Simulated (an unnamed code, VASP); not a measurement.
Ag8S: VASP beside the unnamed code

INCAR

```
PREC     = Accurate       # precision mode
ENCUT    = 520            # plane-wave cutoff, eV
EDIFF    = 1E-6           # SCF threshold, eV
ISMEAR   = -1             # smearing method
SIGMA    = 0.1896         # smearing width, eV
LREAL    = Auto         
LASPH    = True           # aspherical terms in the spheres
NELM     = 100            # most SCF steps
ALGO     = Normal         # electronic algorithm
ISIF     = 2              # what is computed and relaxed
LWAVE    = False          # write WAVECAR
LCHARG   = False          # write CHGCAR
GGA      = PE             # functional
NBANDS   = 109            # bands
```

The input KPOINTS:

```
regular mesh
0
Gamma
  3 3 4
```

The input POSCAR:

```
Ag8S
1.0
    7.3298670000      0.1596030000      0.1154240000
    0.1596030000      7.0469740000     -0.0154180000
    0.1154240000     -0.0154180000      6.8739790000
Ag S
16 2
Direct
    0.5317479051      0.5930248929      0.1901135190
    0.9383558622      0.8810298839      0.8700603626
    0.6927936080      0.4935265780      0.5116395398
    0.3771579432      0.1508299348      0.5275932755
    0.9841124169      0.6413414567      0.1964294730
    0.3064772012      0.6483916362      0.4776922454
    0.6029731302      0.9418789402      0.2643776348
    0.2473254360      0.5422513689      0.8778697922
    0.0974386751      0.2615393627      0.1273404448
    0.5921931526      0.8622773101      0.8125390652
    0.4528409936      0.2469487207      0.9124232416
    0.9316729789      0.9671345038      0.3933902171
    0.7269247438      0.1593648534      0.6683375777
    0.0341668880      0.3303442013      0.5243301823
    0.8171557770      0.4657106570      0.9132251253
    0.2350560099      0.8752114106      0.1267953215
    0.5837948743      0.2624865702      0.2127643602
    0.2263082922      0.8837931720      0.7439098730
```

Input for the unnamed code:

```yaml
crystal:
  lattice:
    - [7.329867, 0.159603, 0.115424]
    - [0.159603, 7.046974, -0.015418]
    - [0.115424, -0.015418, 6.873979]
  atoms:
    - { symbol: Ag, position: [0.5317479051, 0.5930248929, 0.190113519] }
    - { symbol: Ag, position: [0.9383558622, 0.8810298839, 0.8700603626] }
    - { symbol: Ag, position: [0.692793608, 0.493526578, 0.5116395398] }
    - { symbol: Ag, position: [0.3771579432, 0.1508299348, 0.5275932755] }
    - { symbol: Ag, position: [0.9841124169, 0.6413414567, 0.196429473] }
    - { symbol: Ag, position: [0.3064772012, 0.6483916362, 0.4776922454] }
    - { symbol: Ag, position: [0.6029731302, 0.9418789402, 0.2643776348] }
    - { symbol: Ag, position: [0.247325436, 0.5422513689, 0.8778697922] }
    - { symbol: Ag, position: [0.0974386751, 0.2615393627, 0.1273404448] }
    - { symbol: Ag, position: [0.5921931526, 0.8622773101, 0.8125390652] }
    - { symbol: Ag, position: [0.4528409936, 0.2469487207, 0.9124232416] }
    - { symbol: Ag, position: [0.9316729789, 0.9671345038, 0.3933902171] }
    - { symbol: Ag, position: [0.7269247438, 0.1593648534, 0.6683375777] }
    - { symbol: Ag, position: [0.034166888, 0.3303442013, 0.5243301823] }
    - { symbol: Ag, position: [0.817155777, 0.465710657, 0.9132251253] }
    - { symbol: Ag, position: [0.2350560099, 0.8752114106, 0.1267953215] }
    - { symbol: S, position: [0.5837948743, 0.2624865702, 0.2127643602] }
    - { symbol: S, position: [0.2263082922, 0.883793172, 0.743909873] }
basis:
  ecutwfc: 420
kpoints:
  mp_grid: { grid: [3, 3, 4] }
hamiltonian:
  xc: pbe
scf:
  occupations: { method: fermi_dirac, width: 0.1896 }
output:
  forces: true
  stress: true
  eigenvalues: true
  populations: true
  write_density: true
  write_potential: true
  elf: true
  volumetric_format: npy
```

Alike in both runs: task single point; functional PBE; k mesh 3 × 3 × 4; occupations fermi-dirac, width 0.1896 eV; no spin polarisation.

|  | VASP | unnamed code |
| --- | --- | --- |
| version | VASP 6.6.1 | unnamed code |
| potentials or method | VASP PAW PBE potentials, release 64 (Ag, S) | scalar-relativistic, plane waves, PAW |
| plane-wave cutoff (eV) | 520 | 420 |
| valence electrons in the cell | 188 | 316 |

```tsv
	VASP	unnamed code	unnamed code less VASP
gap on the k mesh at the Fermi level (eV)	none	none	-
rms of the force components (eV/Å)	0.731	0.738	+0.0066
```

Atom by atom the forces differ by 0.008 eV/Å (rms over components). A gap of «none» marks a metal or a gap that the smearing closes. VASP's potentials hold 188 valence electrons a cell and the unnamed code's 316, so a difference there can come from the potentials and not from the codes.

Cost of the runs:

- unnamed code: 121 s of wall time on 2 threads of an Arm Neoverse V1, started by `dft run input.yaml --threads 2 --pin off --max-ram 5120MiB --backend cpu --events-out ev --progress --plain --runs-dir out`.

Each time is that of a single run on a shared host, so it is rough. A time includes anything else that the run computed. The unnamed code was a development build.
